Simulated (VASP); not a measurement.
A run of VASP 6.6.1 is set up as follows.

File INCAR:

```
PREC     = Accurate       # precision mode
ENCUT    = 600            # plane-wave cutoff, eV
EDIFF    = 1E-6           # SCF threshold, eV
ISMEAR   = 0              # smearing method
SIGMA    = 0.1            # smearing width, eV
LREAL    = False          # projectors in reciprocal space
LASPH    = True           # aspherical terms in the spheres
NELM     = 120            # most SCF steps
ALGO     = Normal         # electronic algorithm
ISIF     = 2              # what is computed and relaxed
LWAVE    = False          # write WAVECAR
LCHARG   = False          # write CHGCAR
GGA      = CA             # functional
NBANDS   = 28             # bands
GGA_COMPAT= False
```

The input KPOINTS:

```
Automatic mesh
0
Gamma
  6 6 6
```

The input POSCAR:

```
SrTiO3
1.0
    3.8547971447      0.0000000000      0.0000000000
    0.0000000000      3.8547971447      0.0000000000
    0.0000000000      0.0000000000      3.8547971447
Sr O Ti
1 3 1
Direct
    0.0000000000      0.0000000000      0.0000000000
    0.5000000000      0.5000000000      0.0000000000
    0.0000000000      0.5000000000      0.5000000000
    0.5000000000      0.0000000000      0.5000000000
    0.5000000000      0.5000000000      0.5000000000
```

Potentials or basis: VASP PAW LDA potentials, release 64 (Sr_sv, O, Ti_sv).

Command:

```sh
$ cat potpaw_LDA.64/Sr_sv/POTCAR potpaw_LDA.64/O/POTCAR potpaw_LDA.64/Ti_sv/POTCAR > POTCAR
$ mpirun -np 1 vasp_std > vasp.out
```

Task: Estimate the pressure.

Result: 0.8 GPa.

Task: Estimate the band gap on the k mesh.

Result: 1.82 eV (least direct gap 2.15 eV).

A k mesh can miss the band edges.

Cost: the LDA single point behind this (5 atoms in its input) took 27 s of wall time on one MPI rank of Intel Xeon 8481C. The host was shared with other jobs.
